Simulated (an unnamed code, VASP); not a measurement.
# PbO: VASP beside the unnamed code

```xyz
4
Lattice="3.9449 0.0000 0.0000 0.0000 3.9449 0.0000 0.0000 0.0000 4.8913" Properties=species:S:1:pos:R:3 pbc="T T T"
Pb    0.0000    1.9725    1.1779
Pb    1.9725    0.0000    3.7133
O     0.0000    0.0000    0.0000
O     1.9725    1.9725    0.0000
```

Alike in both runs: functional LDA; k mesh 8 × 8 × 6; occupations fermi-dirac, width 0.02 eV; no spin polarisation.

The unnamed code relaxed the structure, and its values are those at the end. VASP's run is a single point on that final structure, the one shown.

```csv
,VASP,unnamed code
version,VASP 6.6.1,unnamed code
potentials or method,"VASP PAW LDA potentials, release 64 (Pb_d, O), cutoff 520 eV",PAW plane waves
valence electrons in the cell,40,40
```

The unnamed code gave:

* gap on the k mesh at the Fermi level (eV): 1.06
* pressure (GPa): 0.0
* rms of the force components (eV/Å): 0.000

**Question.** What did VASP give for the same quantities?

**Answer.** gap on the k mesh at the Fermi level (eV): 1.03; pressure (GPa): 0.2; rms of the force components (eV/Å): 0.029.

LDA's correlation is that of Perdew and Zunger in VASP and of Perdew and Wang (1992) in the unnamed code.

Spin-orbit coupling is off throughout.

How long it took:

- unnamed code: 30 s of wall time on 2 threads of an Intel Xeon Platinum 8259CL (Skylake/Cascade Lake), started by `dft run input.yaml --threads 2 --pin off --max-ram 5632MiB --backend cpu --events-out ev --progress --plain --runs-dir out`.

Each run was timed once on a host shared with other jobs, which can slow it. The unnamed code's time covers its whole relaxation, of 7 steps. The unnamed code was a development build. These times show the scale of the cost.
